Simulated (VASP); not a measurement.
A run of VASP 6.6.1 is set up as follows.

The input INCAR:

```
SYSTEM = ZrS2
  ALGO = Normal
  DIPOL = 0.5 0.5 0.405
  EDIFF = 1E-6
  ENCUT = 400
  GGA = PE
  GGA_COMPAT = .FALSE.
  IDIPOL = 3
  ISIF = 2
  ISMEAR = 0
  IVDW = 12
  LASPH = .TRUE.
  LCHARG = .FALSE.
  LDIPOL = .TRUE.
  LREAL = .FALSE.
  LWAVE = .FALSE.
  NBANDS = 19
  NELM = 120
  NELMDL = -8
  PREC = Accurate
  SIGMA = 0.04
```

KPOINTS

```
k-points
0
G
  12 12 1
  0 0 0
```

The input POSCAR:

```
ZrS2
1.0
    3.5705761909      0.0000000000      0.0000000000
   -1.7852880955      3.0922096875      0.0000000000
    0.0000000000      0.0000000000     22.5000000000
S Zr
2 1
Direct
    0.3333333333      0.6666666667      0.3381686952
    0.6666666667      0.3333333333      0.4713788594
    0.0000000000      0.0000000000      0.4045241986
```

Potentials or basis: VASP PAW PBE potentials, release 64 (S, Zr_sv).

The run is started by

```console
$ cat potpaw_PBE.64/S/POTCAR potpaw_PBE.64/Zr_sv/POTCAR > POTCAR
$ mpirun -np 1 vasp_std > vasp.out
```

Task: Estimate the band gap on the k mesh.

Result: 0.81 eV, indirect (least direct gap 1.65 eV).

Task: Estimate the largest force.

Result: 0.099 eV/Å.

Forces in eV/Å, atoms in the order of the input:
```
S    0.000  0.000 -0.009
S    0.000  0.000 -0.090
Zr   0.000  0.000  0.099
```

The PBE+D3(BJ) single point behind this (3 atoms in its input) needed 88 s (wall time) on one MPI rank of AMD EPYC 7R43 (Zen 3). The host was shared with other jobs, which can slow a run.
